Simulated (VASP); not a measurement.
Input of a VASP 6.6.1 run:

The input POSCAR:

```
HfO2
1.0
    3.3659205656      0.0000000000      0.0000000000
    0.0000000000      3.3659205656      0.0000000000
    0.0000000000      0.0000000000      5.8750843643
Hf O
2 4
Direct
    0.5000000000      0.5000000000      0.5000000000
    0.0000000000      0.0000000000      0.0000000000
    0.0000000000      0.5000000000      0.6961635346
    0.5000000000      0.0000000000      0.8038364654
    0.5000000000      0.0000000000      0.3038364654
    0.0000000000      0.5000000000      0.1961635346
```

File INCAR.step1:

```
SYSTEM = HfO2
  PREC = Accurate
  ENCUT = 520
  ISMEAR = 0
  SIGMA = 0.05
  LREAL = .False.
  LASPH = .True.
  NELM = 100
  NBANDS = 31
  GGA = PE
  ALGO = Normal
  EDIFF = 1E-4
  LWAVE = .True.
  LCHARG = .False.
```

File INCAR.step2:

```
SYSTEM = HfO2
  PREC = Accurate
  ENCUT = 520
  EDIFF = 1E-7
  ISMEAR = 0
  SIGMA = 0.05
  LREAL = .False.
  LASPH = .True.
  NELM = 100
  ALGO = Normal
  ISIF = 2
  LWAVE = .False.
  LCHARG = .True.
  METAGGA = R2SCAN
  LMIXTAU = .True.
  LELF = .True.
  LVHAR = .True.
  NBANDS = 31
  ISTART = 1
```

The input KPOINTS:

```
Automatic mesh
0
Gamma
  8 8 6
  0 0 0
```

Potentials or basis: VASP PAW PBE potentials, release 64 (Hf_pv, O).

Run with:

```console
$ cat potpaw_PBE.64/Hf_pv/POTCAR potpaw_PBE.64/O/POTCAR > POTCAR
$ cp INCAR.step1 INCAR
$ mpirun -np 1 vasp_std > vasp.out
$ cp INCAR.step2 INCAR
$ mpirun -np 1 vasp_std > vasp.out
```

**Question.** Predict the band gap on the k mesh.

**Answer.** 4.37 eV (least direct gap 4.38 eV).

**Question.** What does it give for the largest force?

**Answer.** 1.379 eV/Å.

**Question.** What does it give for the pressure?

**Answer.** 1.3 GPa.

Forces on the atoms (eV/Å):
```
Hf   0.000  0.000  0.000
Hf   0.000  0.000  0.000
O    0.000  0.000 -1.379
O    0.000  0.000  1.379
O    0.000  0.000  1.379
O    0.000  0.000 -1.379
```

Caveat: the stress differs along the axes, from -39 to 21 GPa; the PAW data sets were made with another functional, which shifts forces and pressure a little; spin-orbit coupling is left out, which moves the levels of the heavy elements. A k mesh can miss the band edges.

The r2SCAN single point behind this (6 atoms in its input) took 4.4 min (wall time) on one MPI rank of Intel Xeon 6975P-C (Granite Rapids). The host was shared with other jobs, which can slow a run.
